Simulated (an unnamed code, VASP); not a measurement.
# Ge: VASP beside the unnamed code

```
Ge
1.0
    -1.47378    1.47378    2.14250
     1.47378   -1.47378    2.14250
     1.47378    1.47378   -2.14250
Ge
1
Direct
  0.00000 0.00000 0.00000
```

Alike in both runs: task relaxation of cell and atoms; functional PBEsol; k mesh 26 × 26 × 26; occupations gaussian, width 0.1 eV; no spin polarisation.

```csv
,VASP,unnamed code
version,VASP 6.6.1,unnamed code
potentials or method,"VASP PAW PBE potentials, release 64 (Ge_d)","scalar-relativistic, plane waves, PAW"
plane-wave cutoff (eV),600,420
valence electrons in the cell,14,14
```

The unnamed code gave:

| Quantity | Value |
| --- | --- |
| gap on the k mesh at the Fermi level, each at its own relaxed structure (eV) | none |
| relaxed volume (Å³/atom) | 18.53 |
| relaxed length of the cell vector where the two differ most in proportion (Å) | 3.032 |

What did VASP give for the same quantities?

gap on the k mesh at the Fermi level, each at its own relaxed structure (eV): none; relaxed volume (Å³/atom): 18.57; relaxed length of the cell vector where the two differ most in proportion (Å): 3.035.

VASP's potentials were made for PBE, not for PBEsol. A gap of «none» marks a metal or a gap that the smearing closes.
